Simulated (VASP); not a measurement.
# GaAs in VASP: a series of runs, part 2 of 2

VASP 6.6.1. Earlier steps stand in the parts before.

**4. Single point, PBE+D3(BJ) (layers slid over each other)**

INCAR reads:

```
ALGO = Normal ; DIPOL = 0.5 0.5 0.410
EDIFF = 1E-6 ; ENCUT = 400
GGA = PE ; GGA_COMPAT = F
IDIPOL = 3 ; ISIF = 2
ISMEAR = 0 ; IVDW = 12
LASPH = T ; LCHARG = F
LDIPOL = T ; LREAL = F
LWAVE = F ; NBANDS = 26
NELM = 120 ; NELMDL = -8
PREC = Accurate ; SIGMA = 0.05
```

KPOINTS reads:

```
k-points
0
Gamma
  9 9 1
```

POSCAR reads:

```
GaAs
1.0
    4.0241507464      0.0000000000      0.0000000000
   -2.0120753732      3.4850167751      0.0000000000
    0.0000000000      0.0000000000     18.6752064610
Ga As
2 2
Direct
    0.3333333333      0.6666666667      0.2724255414
    1.3333333333     -0.3333333333      0.5791211189
    0.6666666667      0.3333333333      0.2409611915
    1.0000000000      0.0000000000      0.5476567690
```

Potentials or basis: VASP PAW PBE potentials, release 64 (Ga_d, As).

The run is started by

```
cat potpaw_PBE.64/Ga_d/POTCAR potpaw_PBE.64/As/POTCAR > POTCAR
mpirun -np 1 vasp_std > vasp.out
```

OUTCAR:

```text
EDIFF = 1E-6
   ENCUT = 400
   GGA = PE
   ISIF = 2
   ISMEAR = 0
   IVDW = 12
   LASPH = T
   LREAL = F
   NELM = 120
   NELMDL = -8
   PREC = Accurate
 IVDW          = 12

 ion  position               nearest neighbor table
   1  0.333  0.667  0.272-   3 2.40   3 2.40   3 2.40
   2  0.333  0.667  0.579-   4 2.40   4 2.40   4 2.40
   3  0.667  0.333  0.241-   1 2.40   1 2.40   1 2.40
   4  0.000  0.000  0.548-   2 2.40   2 2.40   2 2.40

  LATTYP: Found a hexagonal cell.
 ALAT       =     4.0241507464
 C/A-ratio  =     4.6407820278

  Lattice vectors:

 A1 = (   4.0241507464,   0.0000000000,   0.0000000000)
 A2 = (  -2.0120753732,   3.4850167751,   0.0000000000)
 A3 = (   0.0000000000,   0.0000000000,  18.6752064610)

Analysis of symmetry for initial positions (statically):
=====================================================================
 Subroutine PRICEL returns:
 Original cell was already a primitive cell.

 Routine SETGRP: Setting up the symmetry group for a
 hexagonal supercell.

 Subroutine GETGRP returns: Found  6 space group operations
 (whereof  6 operations were pure point group operations)
 out of a pool of 24 trial point group operations.

The static configuration has the point symmetry C_3v.

Analysis of symmetry for dynamics (positions and initial velocities):
=====================================================================
 Subroutine PRICEL returns:
 Original cell was already a primitive cell.

 Routine SETGRP: Setting up the symmetry group for a
 hexagonal supercell.

 Subroutine GETGRP returns: Found  6 space group operations
 (whereof  6 operations were pure point group operations)
 out of a pool of 24 trial point group operations.

The dynamic configuration has the point symmetry C_3v.

 Subroutine INISYM returns: Found  6 space group operations
 (whereof  6 operations are pure point group operations),
 and found     1 'primitive' translations

[... 110 lines left out ...]
   GGA     = PE    functional components
   LHFCALC =     F    Hartree Fock is set to
   AEXX    =    0.0000 exact exchange contribution
   IVDW    =    12    specifies the selected vdW correction
   LEPSILON=     F    determine dielectric tensor
   LRPA    =     F    only Hartree local field effects (RPA)
 non-spin polarized calculation
 Gauss-broadening in eV      SIGMA  =   0.05
  energy-cutoff  :      400.00
  volume of cell :      261.91
 maximum number of plane-waves:      4837
 NGX is ok and might be reduce to    28
   NGX = 13   NGY = 13   NGZ = 61

 number of electron      36.0000002 magnetization

 dipolmoment           0.000000      0.000000     -0.119023 electrons x Angstroem

 Free energy of the ion-electron system (eV)
  ---------------------------------------------------
  ext. energy  EPLUGINS =         0.00000000
  ---------------------------------------------------
  free energy    TOTEN  =       -14.93278117 eV

  energy without entropy =      -14.93278117  energy(sigma->0) =      -14.93278117

 E-fermi :  -1.6064     XC(G=0):  -4.4064

 val. band max:       -1.8546349332   @ k =   0.3333   0.3333   0.0000
 cond. band min:      -1.3993638753   @ k =   0.0000   0.0000   0.0000
 fundamental gap:      0.4552710579
 Fermi energy:        -1.6064185372

 k-point     1 :       0.0000    0.0000    0.0000
  band No.  band energies     occupation
      1     -17.0799      2.00000
      2     -16.9796      2.00000
      3     -16.9796      2.00000
      4     -16.9180      2.00000
      5     -16.9180      2.00000
      6     -16.3183      2.00000
[... 337 lines left out ...]
     25       4.7364      0.00000
     26       4.9732      0.00000

------------------------ aborting loop because EDIFF is reached ----------------------------------------

 vacuum level on the upper side and lower side of the slab       (xc-potential included)        -0.916         0.553

 Edisp (eV)   -0.60168

 E8    (eV) :    -0.2741

  FORCE on cell =-STRESS in cart. coord.  units (eV):
  Direction    XX          YY          ZZ          XY          YZ          ZX
  --------------------------------------------------------------------------------------
  -------------------------------------------------------------------------------------
  Total      -0.07997    -0.07997    -0.41834    -0.00000     0.00000     0.00000
  in kB      -0.48921    -0.48921    -2.55917    -0.00000     0.00000     0.00000
  external pressure =       -1.18 kB  Pullay stress =        0.00 kB

 VOLUME and BASIS-vectors are now :
 -----------------------------------------------------------------------------
  energy-cutoff  :      400.00
  volume of cell :      261.91
      direct lattice vectors                 reciprocal lattice vectors
     4.024150746  0.000000000  0.000000000     0.248499637  0.143471332  0.000000000
    -2.012075373  3.485016775  0.000000000     0.000000000  0.286942665  0.000000000
     0.000000000  0.000000000 18.675206461     0.000000000  0.000000000  0.053546931

 POSITION                                       TOTAL-FORCE (eV/Angst)
 -----------------------------------------------------------------------------------
     -0.00000      2.32334      5.08760         0.000000      0.000000      0.047760
     -0.00000      2.32334     10.81521         0.000000     -0.000000     -0.003757
      2.01208      1.16167      4.50000        -0.000000      0.000000      0.007244
      0.00000      0.00000     10.22760        -0.000000     -0.000000     -0.051247
 -----------------------------------------------------------------------------------
    total drift:                                0.000009     -0.000004     -0.000938

  FREE ENERGIE OF THE ION-ELECTRON SYSTEM (eV)
  ---------------------------------------------------
  free  energy   TOTEN  =       -15.5344602691 eV

  energy  without entropy=      -15.5344602691  energy(sigma->0) =      -15.53446027

 vacuum level on the upper side and lower side of the slab         2.003         3.549
```

Wall time 2.6 min (1 thread of Intel Xeon 8481C, shared host); peak memory 0.32 GiB.

What came out:

* Free energy: -15.5345 eV
* Largest force: 0.051 eV/Å
* Band gap on the k mesh: 0.46 eV (least direct gap 0.55 eV)
* Dispersion energy per atom: -0.150 eV

Forces on the atoms (eV/Å):
```
Ga   0.000  0.000  0.048
Ga   0.000  0.000 -0.004
As   0.000  0.000  0.007
As   0.000  0.000 -0.051
```

Caveat: the cell differs from its parent crystal (layers slid over each other); semilocal functionals underestimate gaps, and a narrow one can read as zero.

**5. Overview**

```tsv
cell	gap on the mesh (eV)	largest force (eV/Å)
as given, atomic positions A	0.54	0.13
as given, atomic positions B	0.38	0.09
as given, atomic positions C	0.46	0.05
```

Alike in all rows: task single point; level PBE+D3(BJ); potentials or basis VASP PAW PBE potentials, release 64 (Ga_d, As); no spin polarisation; k mesh 9 × 9 × 1; cutoff (eV) 400; smearing gaussian 0.05 eV.

Caveats: semilocal functionals underestimate gaps, and a narrow one can read as zero.

Absolute energies hang on the potentials; compare differences alone.
